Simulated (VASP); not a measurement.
# Mn (Fm-3m) in VASP: single point with HSE06

Aim: the single point of Mn with HSE06.

All numbers are computed with VASP 6.6.1; they aren't measurements. Logs are shortened: lines on timing, memory, paths and dates and some standing lists are left out, and cuts for length are marked.

## Step 1: The cell of the first run

Symmetry: Fm-3m, No. 225, cubic system. The conventional cell has a = 3.546 Å, b = 3.546 Å, c = 3.546 Å, α = 90.00°, β = 90.00°, γ = 90.00°. Mn (site symmetry m-3m) has 12 Mn at 2.51 Å within 3.3 Å.

This isn't the form of Mn at room conditions, which is a 58-atom cubic cell.

## Step 2: Single point, HSE06

POSCAR

```
Mn
1.0
    0.0000000000      1.7730289567      1.7730289567
    1.7730289567      0.0000000000      1.7730289567
    1.7730289567      1.7730289567      0.0000000000
Mn
1
Direct
    0.0000000000      0.0000000000      0.0000000000
```

INCAR.step1

```
  PREC = Accurate
  ENCUT = 520
  EDIFF = 1E-5
  ISMEAR = -1
  SIGMA = 0.1
  LREAL = False
  LASPH = True
  NELM = 60
  ALGO = Normal
  ISIF = 2
  LWAVE = True
  LCHARG = False
  GGA = PE
  NBANDS = 12
```

INCAR.step2

```
  PREC = Accurate
  ENCUT = 520
  EDIFF = 1E-6
  ISMEAR = -1
  SIGMA = 0.1
  LREAL = False
  LASPH = True
  NELM = 60
  ALGO = Normal
  ISIF = 2
  LWAVE = False
  LCHARG = False
  GGA = PE
  LHFCALC = True
  HFSCREEN = 0.2079
  PRECFOCK = Normal
  ISTART = 1
  NBANDS = 12
```

KPOINTS

```
Automatic mesh
0
Gamma
  6 6 6
```

Potentials or basis: VASP PAW PBE potentials, release 64 (Mn_pv).

The run is started by

```bash
> cat potpaw_PBE.64/Mn_pv/POTCAR > POTCAR
> cp INCAR.step1 INCAR
> mpirun -np 1 vasp_std > vasp.out
> cp INCAR.step2 INCAR
> mpirun -np 1 vasp_std > vasp.out
```

OUTCAR:

```text
PREC = Accurate
   ENCUT = 520
   EDIFF = 1E-6
   ISMEAR = -1
   LREAL = False
   LASPH = True
   NELM = 60
   ISIF = 2
   GGA = PE
   LHFCALC = True
   HFSCREEN = 0.2079
   PRECFOCK = Normal
   ISTART = 1

 ion  position               nearest neighbor table
   1  0.000  0.000  0.000-

  LATTYP: Found a face centered cubic cell.
 ALAT       =     3.5460579134

  Lattice vectors:

 A1 = (   0.0000000000,   1.7730289567,   1.7730289567)
 A2 = (   1.7730289567,   0.0000000000,   1.7730289567)
 A3 = (   1.7730289567,   1.7730289567,   0.0000000000)

Analysis of symmetry for initial positions (statically):
=====================================================================
 Subroutine PRICEL returns:
 Original cell was already a primitive cell.

 Routine SETGRP: Setting up the symmetry group for a
 face centered cubic supercell.

 Subroutine GETGRP returns: Found 48 space group operations
 (whereof 48 operations were pure point group operations)
 out of a pool of 48 trial point group operations.

The static configuration has the point symmetry O_h .

Analysis of symmetry for dynamics (positions and initial velocities):
=====================================================================
 Subroutine PRICEL returns:
 Original cell was already a primitive cell.

 Routine SETGRP: Setting up the symmetry group for a
 face centered cubic supercell.

 Subroutine GETGRP returns: Found 48 space group operations
 (whereof 48 operations were pure point group operations)
 out of a pool of 48 trial point group operations.

The dynamic configuration has the point symmetry O_h .

 Subroutine INISYM returns: Found 48 space group operations
 (whereof 48 operations are pure point group operations),
 and found     1 'primitive' translations

----------------------------------------------------------------------------------------

                                     Primitive cell

  volume of cell :      11.1475

  direct lattice vectors                    reciprocal lattice vectors
     0.000000000  1.773028957  1.773028957    -0.282003291  0.282003291  0.282003291
     1.773028957  0.000000000  1.773028957     0.282003291 -0.282003291  0.282003291
     1.773028957  1.773028957  0.000000000     0.282003291  0.282003291 -0.282003291

  length of vectors
     2.507441597  2.507441597  2.507441597     0.488444027  0.488444027  0.488444027

  position of ions in fractional coordinates (direct lattice)
     0.000000000  0.000000000  0.000000000

  ion indices of the primitive-cell ions
   primitive index   ion index
                 1           1

----------------------------------------------------------------------------------------

 KPOINTS: Automatic mesh

Automatic generation of k-mesh.
 Grid dimensions read from file:
 generate k-points for:    6    6    6

 Generating k-lattice:

  Cartesian coordinates                     Fractional coordinates (reciprocal lattice)
    -0.047000548  0.047000548  0.047000548     0.166666667  0.000000000  0.000000000
     0.047000548 -0.047000548  0.047000548     0.000000000  0.166666667  0.000000000
     0.047000548  0.047000548 -0.047000548     0.000000000  0.000000000  0.166666667

  Length of vectors
     0.081407338  0.081407338  0.081407338

  Shift w.r.t. Gamma in fractional coordinates (k-lattice)
     0.000000000  0.000000000  0.000000000

 Subroutine IBZKPT returns following result:
 ===========================================

 Found     16 irreducible k-points:

 Following reciprocal coordinates:
            Coordinates               Weight
  0.000000  0.000000  0.000000      1.000000
  0.166667  0.000000  0.000000      8.000000
  0.333333  0.000000  0.000000      8.000000
  0.500000  0.000000  0.000000      4.000000
  0.166667  0.166667  0.000000      6.000000
  0.333333  0.166667  0.000000     24.000000
[... 8 lines left out ...]
 -0.333333  0.333333  0.166667     24.000000
 -0.333333  0.500000  0.166667     12.000000
   k-points           NKPTS =     16   k-points in BZ     NKDIM =    216   number of bands    NBANDS=     12
   number of dos      NEDOS =    301   number of ions     NIONS =      1
   total plane-waves  NPLWV =   8000
   dimension x,y,z NGX =    20 NGY =   20 NGZ =   20
   dimension x,y,z NGXF=    40 NGYF=   40 NGZF=   40
   ions per type =               1
   NGX,Y,Z   is equivalent  to a cutoff of  13.26, 13.26, 13.26 a.u.
   NGXF,Y,Z  is equivalent  to a cutoff of  26.52, 26.52, 26.52 a.u.
 SYSTEM =  unknown system
   PREC   = accura    normal or accurate (medium, high low for compatibility)
   ISTART =      1    job   : 0-new  1-cont  2-samecut
   ICHARG =      0    charge: 1-file 2-atom 10-const
   ISPIN  =      1    spin polarized calculation?
   LNONCOLLINEAR =      F non collinear calculations
   LSORBIT =      F    spin-orbit coupling
   LASPH  =      T    aspherical Exc in radial PAW
   ENCUT  =  520.0 eV  38.22 Ry    6.18 a.u.   4.66  4.66  4.66*2*pi/ulx,y,z
   NELM   =     60;   NELMIN=  2; NELMDL=  0     # of ELM steps
   EDIFF  = 0.1E-05   stopping-criterion for ELM
   LREAL  =      F    real-space projection
   EDIFFG = 0.1E-04   stopping-criterion for IOM
   NSW    =      0    number of steps for IOM
   IBRION =     -1    ionic relax: 0-MD 1-quasi-New 2-CG
   NFREE  =      0    steps in history (QN), initial steepest desc. (CG)
   ISIF   =      2    stress and relaxation
   ISYM   =      3    0-nonsym 1-usesym 2-fastsym
   POTIM  = 0.5000    time-step for ionic-motion
   TEBEG  =    0.0;   TEEND  =   0.0 temperature during run
   PSTRESS=    0.0 pullay stress
   NELECT =      13.0000    total number of electrons
   NUPDOWN=      -1.0000    fix difference up-down
   EMIN   =  10.00;   EMAX   =-10.00  energy-range for DOS
   EFERMI =   0.00;   METHOD = LEGACY
   ISMEAR =    -1;   SIGMA  =   0.10  broadening in eV -4-tet -1-fermi 0-gaus
   EFERMI_NEDOS =   21; number of points for ismear=-14 and -15
   IALGO  =     38    algorithm
   IMIX   =      1    mixing-type and parameters
     AMIX     =   0.40;   BMIX     =  1.00
     AMIX_MAG =   1.60;   BMIX_MAG =  1.00
  volume/ion in A,a.u.               =      11.15        75.23
  Fermi-wavevector in a.u.,A,eV,Ry     =   1.723178  3.256334 40.400353  2.969342
  Thomas-Fermi vector in A             =   2.799103
   LORBIT       =      0    0 simple, 1 ext, 2 COOP (PROOUT), +10 PAW based schemes
   GGA     = PE    functional components
   LHFCALC =     T    Hartree Fock is set to
   PRECFOCK=normal    Normal, Fast or Accurate (Low or Medium for compatibility)
   ENCUT4O =  -1.0   cutoff for four orbital integrals eV
   NKREDX  =     1    reduce k-point grid by
   NKREDY  =     1    reduce k-point grid by
   NKREDZ  =     1    reduce k-point grid by
   AEXX    =    0.2500 exact exchange contribution
   HFSCREEN=    0.2079 screening length (either q_TF or 0.3 A-1)
   HFSCREENC=   0.2079 screening length for correlation (either q_TF or 0.3 A-1)
   ENCUTFOCK=  -1.0 apply spherical cutoff to Coloumb kernel
   IVDW    =     0    specifies the selected vdW correction
   LEPSILON=     F    determine dielectric tensor
   LRPA    =     F    only Hartree local field effects (RPA)
 non-spin polarized calculation
  energy-cutoff  :      520.00
  volume of cell :       11.15
 maximum number of plane-waves:       310
 NGX is ok and might be reduce to    20
  NGX = 14; NGY = 14; NGZ = 14

 number of electron      12.9999986 magnetization

 Free energy of the ion-electron system (eV)
  ---------------------------------------------------
  ext. energy  EPLUGINS =         0.00000000
  ---------------------------------------------------
  free energy    TOTEN  =       -10.82280203 eV

  energy without entropy =      -10.79955214  energy(sigma->0) =      -10.81117709

 E-fermi :  10.1714     XC(G=0): -11.2034

 val. band max:        9.9990267396   @ k =   0.5000   0.0000   0.0000
 cond. band min:      10.3756768128   @ k =   0.3333   0.3333   0.0000
 fundamental gap:      0.3766500732
 Fermi energy:        10.1714209087

 k-point     1 :       0.0000    0.0000    0.0000
  band No.  band energies     occupation
      1     -41.7372      2.00000
      2     -41.7372      2.00000
      3     -41.7372      2.00000
      4       0.4801      2.00000
      5       7.7042      2.00000
      6       7.7042      2.00000
      7       7.7042      2.00000
      8      11.3572      0.00001
      9      11.3572      0.00001
     10      32.1719      0.00000
     11      37.8907      0.00000
     12      37.8907      0.00000

 k-point     2 :       0.1667    0.0000    0.0000
  band No.  band energies     occupation
      1     -41.9382      2.00000
      2     -41.7638      2.00000
      3     -41.7638      2.00000
      4       1.6931      2.00000
      5       7.3292      2.00000
      6       8.0874      2.00000
      7       8.0874      2.00000
      8      11.1611      0.00010
      9      11.1612      0.00010
     10      30.4728      0.00000
     11      33.5304      0.00000
     12      37.9430      0.00000

 k-point     3 :       0.3333    0.0000    0.0000
  band No.  band energies     occupation
      1     -42.3310      2.00000
      2     -41.8153      2.00000
      3     -41.8153      2.00000
      4       3.8830      2.00000
      5       7.8045      2.00000
      6       8.3289      2.00000
      7       8.3289      2.00000
      8      11.4679      0.00000
      9      11.4680      0.00000
     10      23.5233      0.00000
     11      31.9089      0.00000
     12      37.5600      0.00000

 k-point     4 :       0.5000    0.0000    0.0000
  band No.  band energies     occupation
      1     -42.5227      2.00000
      2     -41.8400      2.00000
      3     -41.8400      2.00000
      4       4.2439      2.00000
      5       8.1843      2.00000
      6       8.1843      2.00000
      7       9.9990      1.69727
      8      11.9832      0.00000
      9      11.9832      0.00000
     10      19.3594      0.00000
     11      30.9057      0.00000
     12      36.7950      0.00000

 k-point     5 :       0.1667    0.1667    0.0000
  band No.  band energies     occupation
      1     -41.9319      2.00000
      2     -41.8078      2.00000
      3     -41.8078      2.00000
      4       2.0902      2.00000
      5       6.8885      2.00000
      6       8.4676      2.00000
      7       8.4676      2.00000
      8      10.4294      0.14089
      9      11.6250      0.00000
     10      32.3385      0.00000
     11      33.6426      0.00000
     12      34.4214      0.00000
[... 108 lines left out ...]
      1     -42.4634      2.00000
      2     -42.0128      2.00000
      3     -42.0128      2.00000
      4       4.6977      2.00000
      5       4.7954      2.00000
      6      11.6648      0.00000
      7      11.6648      0.00000
      8      12.6202      0.00000
      9      13.4820      0.00000
     10      23.1164      0.00000
     11      26.4138      0.00000
     12      26.4138      0.00000

 k-point    14 :       0.5000    0.3333    0.1667
  band No.  band energies     occupation
      1     -42.3169      2.00000
      2     -42.0474      2.00000
      3     -41.9084      2.00000
      4       5.7505      2.00000
      5       6.0877      2.00000
      6       7.6055      2.00000
      7      10.4319      0.13772
      8      11.1224      0.00015
      9      13.9620      0.00000
     10      24.8909      0.00000
     11      25.6535      0.00000
     12      29.4954      0.00000

 k-point    15 :      -0.3333    0.3333    0.1667
  band No.  band energies     occupation
      1     -42.3373      2.00000
      2     -42.1398      2.00000
      3     -41.9519      2.00000
      4       6.0858      2.00000
      5       6.5851      2.00000
      6       7.1655      2.00000
      7      10.4137      0.16287
      8      11.5492      0.00000
      9      17.5466      0.00000
     10      19.6442      0.00000
     11      25.9989      0.00000
     12      27.1951      0.00000

 k-point    16 :      -0.3333    0.5000    0.1667
  band No.  band energies     occupation
      1     -42.3497      2.00000
      2     -42.1252      2.00000
      3     -42.0242      2.00000
      4       5.6515      2.00000
      5       5.6648      2.00000
      6       8.2700      2.00000
      7      11.5016      0.00000
      8      11.6986      0.00000
      9      17.6852      0.00000
     10      22.8754      0.00000
     11      22.9948      0.00000
     12      24.7497      0.00000

------------------------ aborting loop because EDIFF is reached ----------------------------------------

  FORCE on cell =-STRESS in cart. coord.  units (eV):
  Direction    XX          YY          ZZ          XY          YZ          ZX
  --------------------------------------------------------------------------------------
  -------------------------------------------------------------------------------------
  Total       -1.4550185     -1.4550185     -1.4550185      0.0000000      0.0000000      0.0000000
  in kB     -209.1229166   -209.1229166   -209.1229166      0.0000000      0.0000000      0.0000000
  external PRESSURE =    -209.1229166 kB  Pullay stress =       0.0000000 kB

 VOLUME and BASIS-vectors are now :
 -----------------------------------------------------------------------------
  energy-cutoff  :      520.00
  volume of cell :       11.15
      direct lattice vectors                 reciprocal lattice vectors
     0.000000000  1.773028957  1.773028957    -0.282003291  0.282003291  0.282003291
     1.773028957  0.000000000  1.773028957     0.282003291 -0.282003291  0.282003291
     1.773028957  1.773028957  0.000000000     0.282003291  0.282003291 -0.282003291

 POSITION                                       TOTAL-FORCE (eV/Angst)
 -----------------------------------------------------------------------------------
      0.00000      0.00000      0.00000         0.000000      0.000000      0.000000
 -----------------------------------------------------------------------------------
    total drift:                                0.000001      0.000001      0.000001

  FREE ENERGIE OF THE ION-ELECTRON SYSTEM (eV)
  ---------------------------------------------------
  free  energy   TOTEN  =       -10.8228020329 eV

  energy  without entropy=      -10.7995521406  energy(sigma->0) =      -10.81117709
```

It took 22 min on 1 thread of AMD EPYC 7R13, shared host; peak memory 0.2 GiB.

Results:

```yaml
Free_energy: -10.8228 eV
Pressure: -20.9 GPa
Band_gap_on_the_k_mesh: zero (an odd number of electrons rules out a gap without spin polarisation)
```

Caveat: the k points lie up to 0.51 Å⁻¹ apart, too coarse for converged energies and pressures of a metal; the PAW data sets were made with another functional, which shifts forces and pressure a little; the run has no spin polarisation. Spin polarisation is off, so any magnetic state and its effect on volume and gap are missing.
